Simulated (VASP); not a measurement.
# Cd4Te3Se: single point with PBEsol

The system is Cd4Te3Se.

```
Cd Te Se
1.0
     8.64150    0.03246    0.10375
     0.03246    8.24843    0.25500
     0.10375    0.25500    8.48629
Cd Te Se
8 6 2
Cartesian
  5.5338 6.0464 8.6961
  4.8658 6.0877 3.7904
  1.9700 2.4739 3.4445
  7.8422 1.8790 0.8601
  7.3439 4.8878 6.3519
  2.2339 0.5631 8.1234
  4.0974 1.2732 5.7405
  2.0720 6.1432 8.2363
  6.6847 2.1518 6.7690
  0.7052 7.4981 2.4939
  8.6272 4.0815 2.4330
  2.5162 3.2689 7.0395
  6.3988 7.8952 1.9313
  3.8392 4.3494 1.8923
  3.1755 8.3645 3.5953
  6.2335 7.0536 6.1362
```

| Item | Value |
| --- | --- |
| Program | VASP 6.6.1 |
| Task | single point |
| Functional | PBEsol |
| Potentials or basis | VASP PAW PBE potentials, release 64 (Cd, Te, Se) |
| Cutoff | 400 eV |
| k mesh | 1 × 1 × 1, shifted |
| Occupations | fermi-dirac, width 0.05 eV |
| Spin | no spin polarisation |

The pressure is -2.7 GPa and the largest force is 1.599 eV/Å.

Forces in eV/Å, atoms in the order of the input:
```
Cd   0.255  0.589 -0.410
Cd   0.468  0.398  0.293
Cd  -0.276  0.098 -0.090
Cd   0.028  0.404  0.191
Cd   0.164 -1.588 -0.092
Cd  -0.158  0.515  0.147
Cd   0.109 -0.172 -0.048
Cd   0.054 -0.897  0.386
Te   0.751  0.497 -0.218
Te  -0.101  0.927 -0.454
Te  -0.035 -0.519 -0.202
Te  -0.540 -0.249 -0.091
Te  -0.103 -0.674  0.209
Te  -0.091  0.138 -0.070
Se   0.222  0.201  0.451
Se  -0.747  0.330 -0.002
```

Stress tensor (GPa, compression positive):
```
-1.81  0.01 -0.70
 0.01 -2.37 -0.18
-0.70 -0.18 -3.93
```

Levels at points of the mesh, in eV from the Fermi level:
```csv
k point,band 70,band 71,band 72,band 73,band 74,band 75
"(0.25, 0.25, 0.25)",-0.83,-0.52,-0.49,0.47,0.89,1.09
```

Run time: 68 s on 1 thread of Intel(R) Xeon(R) Platinum 8488C (Sapphire Rapids), with other jobs on the host, peak memory 0.4 GiB.

Caveat: the k points lie up to 0.76 Å⁻¹ apart; the atoms stand as in a frame of molecular dynamics; the PAW data sets were made with another functional, which shifts forces and pressure a little; spin-orbit coupling is left out, which moves the levels of the heavy elements.
